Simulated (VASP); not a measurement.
# CdS (F-43m) in VASP: further runs

CdS is run at these levels: r2SCAN, PBE, HSE06; tasks: single point.

Program: VASP 6.6.1. These are calculated values, not measurements. Logs are shortened: lines on timing, memory, paths and dates and some standing lists are left out, and cuts for length are marked.

## 1. The cell of the first run

The structure is cubic, space group F-43m (No. 216). Conventional cell: a = 5.878 Å, b = 5.878 Å, c = 5.878 Å, α = 90.00°, β = 90.00°, γ = 90.00°. Cd (site symmetry -43m) has 4 S at 2.55 Å within 3.4 Å. Within 3.4 Å of S (site symmetry -43m) lie 4 Cd at 2.55 Å.

## 2. Single point, r2SCAN

Input file POSCAR:

```
CdS
1.0
    0.0000000000      2.9392148430      2.9392148430
    2.9392148430      0.0000000000      2.9392148430
    2.9392148430      2.9392148430      0.0000000000
Cd S
1 1
Direct
    0.0000000000      0.0000000000      0.0000000000
    0.2500000000      0.2500000000      0.2500000000
```

Input file INCAR.step1:

```
SYSTEM = CdS
ALGO = Normal
EDIFF = 1E-5
ENCUT = 550
GGA = PE
GGA_COMPAT = .False.
ISMEAR = 0
LASPH = .True.
LCHARG = .False.
LREAL = .False.
LWAVE = .True.
NBANDS = 16
NELM = 120
PREC = Accurate
SIGMA = 0.01
```

Input file INCAR.step2:

```
SYSTEM = CdS
ALGO = Normal
EDIFF = 1E-6
ENCUT = 550
GGA_COMPAT = .False.
ISIF = 2
ISMEAR = 0
ISTART = 1
LASPH = .True.
LCHARG = .True.
LELF = .True.
LMIXTAU = .True.
LREAL = .False.
LVHAR = .True.
LWAVE = .False.
METAGGA = R2SCAN
NBANDS = 16
NELM = 120
PREC = Accurate
SIGMA = 0.01
```

Input file KPOINTS:

```
k-points
0
Gamma
  6 6 6
  0 0 0
```

Potentials or basis: VASP PAW PBE potentials, release 64 (Cd, S).

The run is started by

```sh
$ cat potpaw_PBE.64/Cd/POTCAR potpaw_PBE.64/S/POTCAR > POTCAR
$ cp INCAR.step1 INCAR
$ mpirun -np 1 vasp_std > vasp.out
$ cp INCAR.step2 INCAR
$ mpirun -np 1 vasp_std > vasp.out
```

OUTCAR:

```text
SYSTEM = CdS
   EDIFF = 1E-6
   ENCUT = 550
   ISIF = 2
   ISMEAR = 0
   ISTART = 1
   LASPH = .True.
   LREAL = .False.
   METAGGA = R2SCAN
   NELM = 120
   PREC = Accurate

 ion  position               nearest neighbor table
   1  0.000  0.000  0.000-   2 2.55   2 2.55   2 2.55   2 2.55
   2  0.250  0.250  0.250-   1 2.55   1 2.55   1 2.55   1 2.55

  LATTYP: Found a face centered cubic cell.
 ALAT       =     5.8784296860

  Lattice vectors:

 A1 = (   0.0000000000,   2.9392148430,   2.9392148430)
 A2 = (   2.9392148430,   0.0000000000,   2.9392148430)
 A3 = (   2.9392148430,   2.9392148430,   0.0000000000)

Analysis of symmetry for initial positions (statically):
=====================================================================
 Subroutine PRICEL returns:
 Original cell was already a primitive cell.

 Routine SETGRP: Setting up the symmetry group for a
 face centered cubic supercell.

 Subroutine GETGRP returns: Found 24 space group operations
 (whereof 24 operations were pure point group operations)
 out of a pool of 48 trial point group operations.

The static configuration has the point symmetry T_d .

Analysis of symmetry for dynamics (positions and initial velocities):
=====================================================================
 Subroutine PRICEL returns:
 Original cell was already a primitive cell.

 Routine SETGRP: Setting up the symmetry group for a
 face centered cubic supercell.

 Subroutine GETGRP returns: Found 24 space group operations
 (whereof 24 operations were pure point group operations)
 out of a pool of 48 trial point group operations.

The dynamic configuration has the point symmetry T_d .

 Subroutine INISYM returns: Found 24 space group operations
 (whereof 24 operations are pure point group operations),
 and found     1 'primitive' translations

----------------------------------------------------------------------------------------

                                     Primitive cell

  volume of cell :      50.7837

  direct lattice vectors                    reciprocal lattice vectors
     0.000000000  2.939214843  2.939214843    -0.170113458  0.170113458  0.170113458
     2.939214843  0.000000000  2.939214843     0.170113458 -0.170113458  0.170113458
     2.939214843  2.939214843  0.000000000     0.170113458  0.170113458 -0.170113458

  length of vectors
     4.156677494  4.156677494  4.156677494     0.294645152  0.294645152  0.294645152

  position of ions in fractional coordinates (direct lattice)
     0.000000000  0.000000000  0.000000000
     0.250000000  0.250000000  0.250000000

  ion indices of the primitive-cell ions
   primitive index   ion index
                 1           1
                 2           2

----------------------------------------------------------------------------------------

 KPOINTS: k-points

Automatic generation of k-mesh.
 Grid dimensions read from file:
 generate k-points for:    6    6    6

 Generating k-lattice:

  Cartesian coordinates                     Fractional coordinates (reciprocal lattice)
    -0.028352243  0.028352243  0.028352243     0.166666667  0.000000000  0.000000000
     0.028352243 -0.028352243  0.028352243     0.000000000  0.166666667  0.000000000
     0.028352243  0.028352243 -0.028352243     0.000000000  0.000000000  0.166666667

  Length of vectors
     0.049107525  0.049107525  0.049107525

  Shift w.r.t. Gamma in fractional coordinates (k-lattice)
     0.000000000  0.000000000  0.000000000

 Subroutine IBZKPT returns following result:
 ===========================================

 Found     16 irreducible k-points:

 Following reciprocal coordinates:
            Coordinates               Weight
  0.000000  0.000000  0.000000      1.000000
  0.166667  0.000000  0.000000      8.000000
  0.333333  0.000000  0.000000      8.000000
  0.500000  0.000000  0.000000      4.000000
  0.166667  0.166667  0.000000      6.000000
  0.333333  0.166667  0.000000     24.000000
[... 8 lines left out ...]
 -0.333333  0.333333  0.166667     24.000000
 -0.333333  0.500000  0.166667     12.000000
   k-points           NKPTS =     16   k-points in BZ     NKDIM =     16   number of bands    NBANDS=     16
   number of dos      NEDOS =    301   number of ions     NIONS =      2
   total plane-waves  NPLWV =  32768
   dimension x,y,z NGX =    32 NGY =   32 NGZ =   32
   dimension x,y,z NGXF=    64 NGYF=   64 NGZF=   64
   ions per type =               1   1
   NGX,Y,Z   is equivalent  to a cutoff of  12.80, 12.80, 12.80 a.u.
   NGXF,Y,Z  is equivalent  to a cutoff of  25.60, 25.60, 25.60 a.u.
 SYSTEM =  CdS
   PREC   = accura    normal or accurate (medium, high low for compatibility)
   ISTART =      1    job   : 0-new  1-cont  2-samecut
   ICHARG =      0    charge: 1-file 2-atom 10-const
   ISPIN  =      1    spin polarized calculation?
   LNONCOLLINEAR =      F non collinear calculations
   LSORBIT =      F    spin-orbit coupling
   LASPH  =      T    aspherical Exc in radial PAW
   ENCUT  =  550.0 eV  40.42 Ry    6.36 a.u.   7.95  7.95  7.95*2*pi/ulx,y,z
   NELM   =    120;   NELMIN=  2; NELMDL=  0     # of ELM steps
   EDIFF  = 0.1E-05   stopping-criterion for ELM
   LREAL  =      F    real-space projection
   EDIFFG = 0.1E-04   stopping-criterion for IOM
   NSW    =      0    number of steps for IOM
   IBRION =     -1    ionic relax: 0-MD 1-quasi-New 2-CG
   NFREE  =      0    steps in history (QN), initial steepest desc. (CG)
   ISIF   =      2    stress and relaxation
   ISYM   =      2    0-nonsym 1-usesym 2-fastsym
   POTIM  = 0.5000    time-step for ionic-motion
   TEBEG  =    0.0;   TEEND  =   0.0 temperature during run
   PSTRESS=    0.0 pullay stress
   NELECT =      18.0000    total number of electrons
   NUPDOWN=      -1.0000    fix difference up-down
   EMIN   =  10.00;   EMAX   =-10.00  energy-range for DOS
   EFERMI =   0.00;   METHOD = LEGACY
   ISMEAR =     0;   SIGMA  =   0.01  broadening in eV -4-tet -1-fermi 0-gaus
   EFERMI_NEDOS =   21; number of points for ismear=-14 and -15
   IALGO  =     38    algorithm
   IMIX   =      4    mixing-type and parameters
     AMIX     =   0.40;   BMIX     =  1.00
     AMIX_MAG =   1.60;   BMIX_MAG =  1.00
  volume/ion in A,a.u.               =      25.39       171.35
  Fermi-wavevector in a.u.,A,eV,Ry     =   1.158575  2.189390 18.263062  1.342297
  Thomas-Fermi vector in A             =   2.295176
   LORBIT       =      0    0 simple, 1 ext, 2 COOP (PROOUT), +10 PAW based schemes
   METAGGA = R2SCAN    functional components
   LHFCALC =     F    Hartree Fock is set to
   AEXX    =    0.0000 exact exchange contribution
   IVDW    =     0    specifies the selected vdW correction
   LEPSILON=     F    determine dielectric tensor
   LRPA    =     F    only Hartree local field effects (RPA)
 non-spin polarized calculation
 Gauss-broadening in eV      SIGMA  =   0.01
  energy-cutoff  :      550.00
  volume of cell :       50.78
 maximum number of plane-waves:      1524
   NGX = 15   NGY = 15   NGZ = 15

 number of electron      18.0000005 magnetization

 Free energy of the ion-electron system (eV)
  ---------------------------------------------------
  ext. energy  EPLUGINS =         0.00000000
  ---------------------------------------------------
  free energy    TOTEN  =       -29.68434416 eV

  energy without entropy =      -29.68434416  energy(sigma->0) =      -29.68434416

 E-fermi :   0.9719     XC(G=0):  -9.6185

 val. band max:        0.8540567599   @ k =   0.0000   0.0000   0.0000
 cond. band min:       2.3915462847   @ k =   0.0000   0.0000   0.0000
 fundamental gap:      1.5374895247
 Fermi energy:         0.9719163773

 k-point     1 :       0.0000    0.0000    0.0000
  band No.  band energies     occupation
      1     -11.8769      2.00000
      2      -7.0335      2.00000
      3      -7.0335      2.00000
      4      -7.0335      2.00000
      5      -6.5531      2.00000
      6      -6.5531      2.00000
[... 8 lines left out ...]
     15      12.8287      0.00000
     16      12.8287      0.00000

 k-point     2 :       0.1667    0.0000    0.0000
  band No.  band energies     occupation
      1     -11.7753      2.00000
      2      -6.9962      2.00000
      3      -6.9962      2.00000
      4      -6.9283      2.00000
      5      -6.5535      2.00000
      6      -6.5535      2.00000
[... 8 lines left out ...]
     15      12.0054      0.00000
     16      13.0753      0.00000

 k-point     3 :       0.3333    0.0000    0.0000
  band No.  band energies     occupation
      1     -11.5711      2.00000
      2      -6.9344      2.00000
      3      -6.9344      2.00000
      4      -6.5559      2.00000
      5      -6.5371      2.00000
      6      -6.5371      2.00000
[... 8 lines left out ...]
     15      12.4702      0.00000
     16      12.4702      0.00000

 k-point     4 :       0.5000    0.0000    0.0000
  band No.  band energies     occupation
      1     -11.4696      2.00000
      2      -6.9123      2.00000
      3      -6.9123      2.00000
      4      -6.5175      2.00000
      5      -6.5175      2.00000
      6      -6.1875      2.00000
[... 8 lines left out ...]
     15      13.9823      0.00000
     16      13.9823      0.00000
[... 172 lines left out ...]
 k-point    14 :       0.5000    0.3333    0.1667
  band No.  band energies     occupation
      1     -11.4408      2.00000
      2      -6.8442      2.00000
      3      -6.8348      2.00000
      4      -6.6441      2.00000
      5      -6.5146      2.00000
      6      -6.2684      2.00000
[... 8 lines left out ...]
     15      14.4421      0.00000
     16      14.7088      0.00000

 k-point    15 :      -0.3333    0.3333    0.1667
  band No.  band energies     occupation
      1     -11.3763      2.00000
      2      -6.8365      2.00000
      3      -6.7987      2.00000
      4      -6.5919      2.00000
      5      -6.5349      2.00000
      6      -6.0195      2.00000
[... 8 lines left out ...]
     15      13.8789      0.00000
     16      14.7829      0.00000

 k-point    16 :      -0.3333    0.5000    0.1667
  band No.  band energies     occupation
      1     -11.3447      2.00000
      2      -6.7970      2.00000
      3      -6.7619      2.00000
      4      -6.6314      2.00000
      5      -6.5123      2.00000
      6      -5.9902      2.00000
[... 8 lines left out ...]
     15      14.6694      0.00000
     16      14.7250      0.00000

------------------------ aborting loop because EDIFF is reached ----------------------------------------

  FORCE on cell =-STRESS in cart. coord.  units (eV):
  Direction    XX          YY          ZZ          XY          YZ          ZX
  --------------------------------------------------------------------------------------
  -------------------------------------------------------------------------------------
  Total        0.0886370      0.0886370      0.0886370      0.0000000      0.0000000      0.0000000
  in kB        2.7964157      2.7964157      2.7964157      0.0000000      0.0000000      0.0000000
  external PRESSURE =       2.7964157 kB  Pullay stress =       0.0000000 kB

 VOLUME and BASIS-vectors are now :
 -----------------------------------------------------------------------------
  energy-cutoff  :      550.00
  volume of cell :       50.78
      direct lattice vectors                 reciprocal lattice vectors
     0.000000000  2.939214843  2.939214843    -0.170113458  0.170113458  0.170113458
     2.939214843  0.000000000  2.939214843     0.170113458 -0.170113458  0.170113458
     2.939214843  2.939214843  0.000000000     0.170113458  0.170113458 -0.170113458

 POSITION                                       TOTAL-FORCE (eV/Angst)
 -----------------------------------------------------------------------------------
      0.00000      0.00000      0.00000         0.000000      0.000000      0.000000
      1.46961      1.46961      1.46961        -0.000000     -0.000000     -0.000000
 -----------------------------------------------------------------------------------
    total drift:                                0.000000      0.000000      0.000000

  FREE ENERGIE OF THE ION-ELECTRON SYSTEM (eV)
  ---------------------------------------------------
  free  energy   TOTEN  =       -29.6843441555 eV

  energy  without entropy=      -29.6843441555  energy(sigma->0) =      -29.68434416
```

Run time: 46 s. Hardware: 1 thread of Intel Xeon 8481C, shared host; peak memory 0.18 GiB.

What came out:

- Free energy: -29.6843 eV
- Pressure: 0.3 GPa
- Band gap on the k mesh: 1.54 eV

Caveat: the structure was generated, so it needn't be the stable form of CdS; the PAW data sets were made with another functional, which shifts forces and pressure a little.

## 3. Single point, PBE

Input file INCAR:

```
SYSTEM = CdS
PREC = Accurate
ENCUT = 500
EDIFF = 1E-6
ISMEAR = 0
SIGMA = 0.01
LREAL = .FALSE.
LASPH = .TRUE.
NELM = 120
ALGO = Normal
ISIF = 2
LWAVE = .FALSE.
LCHARG = .TRUE.
GGA = PE
LELF = .TRUE.
LVHAR = .TRUE.
NBANDS = 16
GGA_COMPAT = .FALSE.
```

Input file KPOINTS:

```
regular mesh
0
G
  12 12 12
  0 0 0
```

POSCAR is that of step 2.

Potentials or basis: VASP PAW PBE potentials, release 64 (Cd, S).

The run is started by

```sh
$ cat potpaw_PBE.64/Cd/POTCAR potpaw_PBE.64/S/POTCAR > POTCAR
$ mpirun -np 1 vasp_std > vasp.out
```

Wall time 50 s (1 thread of Intel Xeon 8481C, shared host); peak memory 0.2 GiB.

Results (log left out):

| Quantity | Value |
| --- | --- |
| Free energy | -6.1395 eV |
| Pressure | 1.7 GPa |
| Band gap on the k mesh | 1.10 eV |

Levels at points of the mesh, in eV from the valence-band top:
| k point | band 6 | band 7 | band 8 | band 9 | band 10 | band 11 | band 12 | band 13 |
| --- | --- | --- | --- | --- | --- | --- | --- | --- |
| (0.00, 0.00, 0.00) | -7.20 | 0.00 | 0.00 | 0.00 | 1.10 | 6.55 | 6.55 | 6.55 |
| (0.50, 0.00, 0.00) | -6.84 | -4.26 | -0.72 | -0.72 | 2.98 | 7.01 | 7.01 | 7.41 |
| (0.50, 0.50, 0.00) | -6.78 | -3.85 | -1.80 | -1.80 | 3.59 | 4.32 | 9.14 | 10.64 |

Caveat: the structure was generated, so it needn't be the stable form of CdS. A k mesh can miss the band edges.

## 4. Single point, HSE06

POSCAR is that of step 3.

Changes to INCAR.step1 since step 2:

```diff
@@ -3,5 +3,6 @@
 EDIFF = 1E-5
-ENCUT = 550
+ENCUT = 400
 GGA = PE
 GGA_COMPAT = .False.
+ISIF = 2
 ISMEAR = 0
```

Input file INCAR.step2:

```
SYSTEM = CdS
ALGO = Normal
EDIFF = 1E-6
ENCUT = 400
GGA = PE
GGA_COMPAT = .False.
HFSCREEN = 0.2079
ISIF = 2
ISMEAR = 0
ISTART = 1
LASPH = .True.
LCHARG = .False.
LHFCALC = .True.
LREAL = .False.
LWAVE = .False.
NBANDS = 16
NELM = 120
PREC = Accurate
PRECFOCK = Normal
SIGMA = 0.01
```

Input file KPOINTS:

```
k-points
0
Gamma
  4 4 4
  0 0 0
```

The run is started by

```sh
$ cat potpaw_PBE.64/Cd/POTCAR potpaw_PBE.64/S/POTCAR > POTCAR
$ cp INCAR.step1 INCAR
$ mpirun -np 1 vasp_std > vasp.out
$ cp INCAR.step2 INCAR
$ mpirun -np 1 vasp_std > vasp.out
```

Wall time 3.3 min (1 thread of Intel Xeon 8481C, shared host); peak memory 0.26 GiB.

It converged, with:

```yaml
Free_energy: -7.5920 eV
Pressure: 0.2 GPa
Band_gap_on_the_k_mesh: 2.12 eV
```

Levels at points of the mesh, in eV from the valence-band top:
```csv
k point,band 5,band 6,band 7,band 8,band 9,band 10,band 11,band 12,band 13,band 14
"(0.00, 0.00, 0.00)",-8.34,-8.34,0.00,0.00,0.00,2.12,7.70,7.70,7.70,12.62
"(0.50, 0.00, 0.00)",-8.30,-7.94,-4.54,-0.77,-0.77,4.07,8.14,8.14,8.61,12.23
"(0.50, 0.50, 0.00)",-8.26,-7.85,-4.11,-1.93,-1.93,4.48,5.44,10.44,12.13,12.13
```

Caveat: the k points lie up to 0.46 Å⁻¹ apart; the structure was generated, so it needn't be the stable form of CdS; the PAW data sets were made with another functional, which shifts forces and pressure a little.

## 5. Overview

| level | k mesh | cutoff (eV) | grid for exact exchange (PRECFOCK) | share of exact exchange | screening parameter | gap on the mesh (eV) | pressure (GPa) |
| --- | --- | --- | --- | --- | --- | --- | --- |
| r2SCAN | 6 × 6 × 6 | 550 | - | - | - | 1.54 | 0.3 |
| PBE | 12 × 12 × 12 | 500 | - | - | - | 1.10 | 1.7 |
| HSE06 | 4 × 4 × 4 | 400 | Normal | 0.25 | 0.2079 1/Å | 2.12 | 0.2 |

Alike in all rows: task single point; potentials or basis VASP PAW PBE potentials, release 64 (Cd, S); no spin polarisation; cell as given; smearing gaussian 0.01 eV.

Caveats: some runs use coarse meshes; the structure was generated, so it needn't be the stable form of CdS; the PAW data sets were made with another functional, which shifts forces and pressure a little (at least some runs).

Absolute energies hang on the potentials; compare differences alone.
